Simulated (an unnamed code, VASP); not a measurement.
## One calculation of Cd3Cl2, two programs

```
Cd Cl
1.0
     4.09418    2.36377    5.11570
    -4.09418    2.36377    5.11570
     0.00000   -4.72755    5.11570
Cd Cl
6 4
Direct
  0.06116 0.43884 0.75000
  0.75000 0.06116 0.43884
  0.43884 0.75000 0.06116
  0.93884 0.56116 0.25000
  0.25000 0.93884 0.56116
  0.56116 0.25000 0.93884
  0.87034 0.87034 0.87034
  0.62966 0.62966 0.62966
  0.12966 0.12966 0.12966
  0.37034 0.37034 0.37034
```

Alike in both runs: functional PBE; k mesh 6 × 6 × 6; occupations gaussian, width 0.1 eV; no spin polarisation.

The unnamed code relaxed the structure, and its values are those at the end. VASP's run is a single point on that final structure, the one shown.

```csv
,VASP,unnamed code
version,VASP 6.6.1,unnamed code
potentials or method,"VASP PAW PBE potentials, release 64 (Cd, Cl)","scalar-relativistic, plane waves, PAW"
plane-wave cutoff (eV),520,420
valence electrons in the cell,100,148
```

```csv
,VASP,unnamed code,unnamed code less VASP
gap on the k mesh at the Fermi level (eV),none,none,-
pressure (GPa),0.1,0.0,-0.08
```

A gap of «none» marks a metal or a gap that the smearing closes. The functional is the same, so the differences come from potentials, cutoffs and numerics. VASP's potentials hold 100 valence electrons a cell and the unnamed code's 148, so a difference there can come from the potentials and not from the codes.

Cost of the runs:

- unnamed code: 244 s of wall time on 1 thread of an Arm Neoverse V2, started by `dft run input.yaml --threads 1 --pin off --max-ram 2560MiB --backend cpu --events-out ev --progress --plain --runs-dir out`.

Each time is that of a single run on a host shared with other jobs, which can slow it. The unnamed code's time covers its whole relaxation, of 5 steps. The unnamed code was a development build.
